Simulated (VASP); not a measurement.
# CsBr (Fm-3m) in VASP: a series of runs

The runs below take CsBr through single point, with PBE.

All numbers are computed with VASP 6.6.1; they aren't measurements. Logs are shortened: lines on timing, memory, paths and dates and some standing lists are left out, and cuts for length are marked.

## 1. The cell of the first run

Symmetry: Fm-3m, No. 225, cubic system. Conventional cell: a = 7.451 Å, b = 7.451 Å, c = 7.451 Å, α = 90.00°, β = 90.00°, γ = 90.00°. Within 4.9 Å of Cs (site symmetry m-3m) lie 6 Br at 3.73 Å. Br (site symmetry m-3m) has 6 Cs at 3.73 Å within 4.9 Å.

## 2. Single point, PBE

File INCAR:

```
ALGO = Normal
EDIFF = 1E-6
ENCUT = 500
GGA = PE
GGA_COMPAT = False
ISIF = 2
ISMEAR = 0
LASPH = True
LCHARG = False
LREAL = False
LWAVE = False
NBANDS = 15
NELM = 120
PREC = Accurate
SIGMA = 0.1
```

File KPOINTS:

```
k-points
0
Gamma
  4 4 4
```

File POSCAR:

```
CsBr
1.0
    0.0000000000      3.7256781852      3.7256781852
    3.7256781852      0.0000000000      3.7256781852
    3.7256781852      3.7256781852      0.0000000000
Cs Br
1 1
Direct
    0.0000000000      0.0000000000      0.0000000000
    0.5000000000      0.5000000000      0.5000000000
```

Potentials or basis: VASP PAW PBE potentials, release 64 (Cs_sv, Br).

Launch:

```bash
$ cat potpaw_PBE.64/Cs_sv/POTCAR potpaw_PBE.64/Br/POTCAR > POTCAR
$ mpirun -np 1 vasp_std > vasp.out
```

OUTCAR:

```text
EDIFF = 1E-6
   ENCUT = 500
   GGA = PE
   ISIF = 2
   ISMEAR = 0
   LASPH = True
   LREAL = False
   NELM = 120
   PREC = Accurate

 ion  position               nearest neighbor table
   1  0.000  0.000  0.000-
   2  0.500  0.500  0.500-

  LATTYP: Found a face centered cubic cell.
 ALAT       =     7.4513563704

  Lattice vectors:

 A1 = (   0.0000000000,   3.7256781852,   3.7256781852)
 A2 = (   3.7256781852,   0.0000000000,   3.7256781852)
 A3 = (   3.7256781852,   3.7256781852,   0.0000000000)

Analysis of symmetry for initial positions (statically):
=====================================================================
 Subroutine PRICEL returns:
 Original cell was already a primitive cell.

 Routine SETGRP: Setting up the symmetry group for a
 face centered cubic supercell.

 Subroutine GETGRP returns: Found 48 space group operations
 (whereof 48 operations were pure point group operations)
 out of a pool of 48 trial point group operations.

The static configuration has the point symmetry O_h .

Analysis of symmetry for dynamics (positions and initial velocities):
=====================================================================
 Subroutine PRICEL returns:
 Original cell was already a primitive cell.

 Routine SETGRP: Setting up the symmetry group for a
 face centered cubic supercell.

 Subroutine GETGRP returns: Found 48 space group operations
 (whereof 48 operations were pure point group operations)
 out of a pool of 48 trial point group operations.

The dynamic configuration has the point symmetry O_h .

 Subroutine INISYM returns: Found 48 space group operations
 (whereof 48 operations are pure point group operations),
 and found     1 'primitive' translations

----------------------------------------------------------------------------------------

                                     Primitive cell

  volume of cell :     103.4299

  direct lattice vectors                    reciprocal lattice vectors
     0.000000000  3.725678185  3.725678185    -0.134203754  0.134203754  0.134203754
     3.725678185  0.000000000  3.725678185     0.134203754 -0.134203754  0.134203754
     3.725678185  3.725678185  0.000000000     0.134203754  0.134203754 -0.134203754

  length of vectors
     5.268904619  5.268904619  5.268904619     0.232447721  0.232447721  0.232447721

  position of ions in fractional coordinates (direct lattice)
     0.000000000  0.000000000  0.000000000
     0.500000000  0.500000000  0.500000000

  ion indices of the primitive-cell ions
   primitive index   ion index
                 1           1
                 2           2

----------------------------------------------------------------------------------------

 KPOINTS: k-points

Automatic generation of k-mesh.
 Grid dimensions read from file:
 generate k-points for:    4    4    4

 Generating k-lattice:

  Cartesian coordinates                     Fractional coordinates (reciprocal lattice)
    -0.033550939  0.033550939  0.033550939     0.250000000  0.000000000  0.000000000
     0.033550939 -0.033550939  0.033550939     0.000000000  0.250000000  0.000000000
     0.033550939  0.033550939 -0.033550939     0.000000000  0.000000000  0.250000000

  Length of vectors
     0.058111930  0.058111930  0.058111930

  Shift w.r.t. Gamma in fractional coordinates (k-lattice)
     0.000000000  0.000000000  0.000000000

 Subroutine IBZKPT returns following result:
 ===========================================

 Found      8 irreducible k-points:

 Following reciprocal coordinates:
            Coordinates               Weight
  0.000000  0.000000  0.000000      1.000000
  0.250000  0.000000  0.000000      8.000000
  0.500000  0.000000  0.000000      4.000000
  0.250000  0.250000  0.000000      6.000000
  0.500000  0.250000  0.000000     24.000000
 -0.250000  0.250000  0.000000     12.000000
  0.500000  0.500000  0.000000      3.000000
 -0.250000  0.500000  0.250000      6.000000
   k-points           NKPTS =      8   k-points in BZ     NKDIM =      8   number of bands    NBANDS=     15
   number of dos      NEDOS =    301   number of ions     NIONS =      2
   total plane-waves  NPLWV =  64000
   dimension x,y,z NGX =    40 NGY =   40 NGZ =   40
   dimension x,y,z NGXF=    80 NGYF=   80 NGZF=   80
   ions per type =               1   1
   NGX,Y,Z   is equivalent  to a cutoff of  12.62, 12.62, 12.62 a.u.
   NGXF,Y,Z  is equivalent  to a cutoff of  25.24, 25.24, 25.24 a.u.
 SYSTEM =  unknown system
   PREC   = accura    normal or accurate (medium, high low for compatibility)
   ISTART =      0    job   : 0-new  1-cont  2-samecut
   ICHARG =      2    charge: 1-file 2-atom 10-const
   ISPIN  =      1    spin polarized calculation?
   LNONCOLLINEAR =      F non collinear calculations
   LSORBIT =      F    spin-orbit coupling
   LASPH  =      T    aspherical Exc in radial PAW
   ENCUT  =  500.0 eV  36.75 Ry    6.06 a.u.   9.61  9.61  9.61*2*pi/ulx,y,z
   NELM   =    120;   NELMIN=  2; NELMDL= -5     # of ELM steps
   EDIFF  = 0.1E-05   stopping-criterion for ELM
   LREAL  =      F    real-space projection
   EDIFFG = 0.1E-04   stopping-criterion for IOM
   NSW    =      0    number of steps for IOM
   IBRION =     -1    ionic relax: 0-MD 1-quasi-New 2-CG
   NFREE  =      0    steps in history (QN), initial steepest desc. (CG)
   ISIF   =      2    stress and relaxation
   ISYM   =      2    0-nonsym 1-usesym 2-fastsym
   POTIM  = 0.5000    time-step for ionic-motion
   TEBEG  =    0.0;   TEEND  =   0.0 temperature during run
   PSTRESS=    0.0 pullay stress
   NELECT =      16.0000    total number of electrons
   NUPDOWN=      -1.0000    fix difference up-down
   EMIN   =  10.00;   EMAX   =-10.00  energy-range for DOS
   EFERMI =   0.00;   METHOD = LEGACY
   ISMEAR =     0;   SIGMA  =   0.10  broadening in eV -4-tet -1-fermi 0-gaus
   EFERMI_NEDOS =   21; number of points for ismear=-14 and -15
   IALGO  =     38    algorithm
   IMIX   =      4    mixing-type and parameters
     AMIX     =   0.40;   BMIX     =  1.00
     AMIX_MAG =   1.60;   BMIX_MAG =  1.00
  volume/ion in A,a.u.               =      51.71       348.99
  Fermi-wavevector in a.u.,A,eV,Ry     =   0.878819  1.660727 10.508093  0.772323
  Thomas-Fermi vector in A             =   1.998958
   LORBIT       =      0    0 simple, 1 ext, 2 COOP (PROOUT), +10 PAW based schemes
   GGA     = PE    functional components
   LHFCALC =     F    Hartree Fock is set to
   AEXX    =    0.0000 exact exchange contribution
   IVDW    =     0    specifies the selected vdW correction
   LEPSILON=     F    determine dielectric tensor
   LRPA    =     F    only Hartree local field effects (RPA)
 non-spin polarized calculation
 Gauss-broadening in eV      SIGMA  =   0.10
  energy-cutoff  :      500.00
  volume of cell :      103.43
 maximum number of plane-waves:      2685
 NGX is ok and might be reduce to    40
   NGX = 19   NGY = 19   NGZ = 19

 number of electron      16.0000000 magnetization

 Free energy of the ion-electron system (eV)
  ---------------------------------------------------
  ext. energy  EPLUGINS =         0.00000000
  ---------------------------------------------------
  free energy    TOTEN  =        -6.10341085 eV

  energy without entropy =       -6.10341085  energy(sigma->0) =       -6.10341085

 E-fermi :  -1.2611     XC(G=0):  -6.7900

 val. band max:       -1.7848031904   @ k =   0.0000   0.0000   0.0000
 cond. band min:       2.4179573105   @ k =   0.0000   0.0000   0.0000
 fundamental gap:      4.2027605009
 Fermi energy:        -1.2611060287

 k-point     1 :       0.0000    0.0000    0.0000
  band No.  band energies     occupation
      1     -21.2881      2.00000
      2     -13.7790      2.00000
      3      -8.0494      2.00000
      4      -8.0494      2.00000
      5      -8.0494      2.00000
      6      -1.7848      2.00000
      7      -1.7848      2.00000
      8      -1.7848      2.00000
      9       2.4180      0.00000
     10       4.6450      0.00000
     11       4.6450      0.00000
     12       4.6450      0.00000
     13       5.3730      0.00000
     14       5.3730      0.00000
     15       8.1019      0.00000

 k-point     2 :       0.2500    0.0000    0.0000
  band No.  band energies     occupation
      1     -21.2810      2.00000
      2     -13.7917      2.00000
      3      -8.0776      2.00000
      4      -8.0534      2.00000
      5      -8.0534      2.00000
      6      -2.1363      2.00000
      7      -1.9396      2.00000
      8      -1.9396      2.00000
      9       3.5128      0.00000
     10       4.5684      0.00000
     11       5.2289      0.00000
     12       5.2289      0.00000
     13       6.1296      0.00000
     14       6.1296      0.00000
     15       9.3064      0.00000

 k-point     3 :       0.5000    0.0000    0.0000
  band No.  band energies     occupation
      1     -21.2738      2.00000
      2     -13.8044      2.00000
      3      -8.1059      2.00000
      4      -8.0573      2.00000
      5      -8.0573      2.00000
      6      -2.4151      2.00000
      7      -2.0826      2.00000
      8      -2.0826      2.00000
      9       4.7738      0.00000
     10       4.9521      0.00000
     11       6.2036      0.00000
     12       6.2036      0.00000
     13       7.7187      0.00000
     14       7.7187      0.00000
     15       7.8967      0.00000
[... 55 lines left out ...]
 k-point     7 :       0.5000    0.5000    0.0000
  band No.  band energies     occupation
      1     -21.2702      2.00000
      2     -13.7710      2.00000
      3      -8.2807      2.00000
      4      -8.1418      2.00000
      5      -8.1418      2.00000
      6      -1.9311      2.00000
      7      -1.8265      2.00000
      8      -1.8265      2.00000
      9       3.3349      0.00000
     10       4.6905      0.00000
     11       6.2181      0.00000
     12       6.5738      0.00000
     13       6.6318      0.00000
     14       7.3696      0.00000
     15       7.3696      0.00000

 k-point     8 :      -0.2500    0.5000    0.2500
  band No.  band energies     occupation
      1     -21.2699      2.00000
      2     -13.7814      2.00000
      3      -8.2116      2.00000
      4      -8.2116      2.00000
      5      -8.0636      2.00000
      6      -2.1406      2.00000
      7      -1.8991      2.00000
      8      -1.8991      2.00000
      9       4.5479      0.00000
     10       4.5479      0.00000
     11       5.4250      0.00000
     12       6.1490      0.00000
     13       7.3902      0.00000
     14       7.3904      0.00000
     15       8.7080      0.00000

------------------------ aborting loop because EDIFF is reached ----------------------------------------

  FORCE on cell =-STRESS in cart. coord.  units (eV):
  Direction    XX          YY          ZZ          XY          YZ          ZX
  --------------------------------------------------------------------------------------
  -------------------------------------------------------------------------------------
  Total       -0.1418722     -0.1418722     -0.1418722      0.0000000     -0.0000000     -0.0000000
  in kB       -2.1976672     -2.1976672     -2.1976672      0.0000000     -0.0000000     -0.0000000
  external PRESSURE =      -2.1976672 kB  Pullay stress =       0.0000000 kB

 VOLUME and BASIS-vectors are now :
 -----------------------------------------------------------------------------
  energy-cutoff  :      500.00
  volume of cell :      103.43
      direct lattice vectors                 reciprocal lattice vectors
     0.000000000  3.725678185  3.725678185    -0.134203754  0.134203754  0.134203754
     3.725678185  0.000000000  3.725678185     0.134203754 -0.134203754  0.134203754
     3.725678185  3.725678185  0.000000000     0.134203754  0.134203754 -0.134203754

 POSITION                                       TOTAL-FORCE (eV/Angst)
 -----------------------------------------------------------------------------------
      0.00000      0.00000      0.00000        -0.000000      0.000000      0.000000
      3.72568      3.72568      3.72568         0.000000     -0.000000     -0.000000
 -----------------------------------------------------------------------------------
    total drift:                                0.000000     -0.000000      0.000000

  FREE ENERGIE OF THE ION-ELECTRON SYSTEM (eV)
  ---------------------------------------------------
  free  energy   TOTEN  =        -6.1034108461 eV

  energy  without entropy=       -6.1034108461  energy(sigma->0) =       -6.10341085
```

Run time: 14 s. Hardware: 1 thread of Intel Xeon Platinum 8488C (Sapphire Rapids), shared host; peak memory 0.23 GiB.

What came out:

```yaml
Free_energy: -6.1034 eV
Pressure: -0.2 GPa
Band_gap_on_the_k_mesh: 4.20 eV, direct
```

Levels at points of the mesh, in eV from the valence-band top:
```csv
k point,band 6,band 7,band 8,band 9,band 10,band 11
"(0.00, 0.00, 0.00)",0.00,0.00,0.00,4.20,6.43,6.43
"(0.50, 0.00, 0.00)",-0.63,-0.30,-0.30,6.56,6.74,7.99
"(0.50, 0.50, 0.00)",-0.15,-0.04,-0.04,5.12,6.48,8.00
```

Caveat: spin-orbit coupling is left out, which moves the levels of the heavy elements.

[end of part 1 of 2]
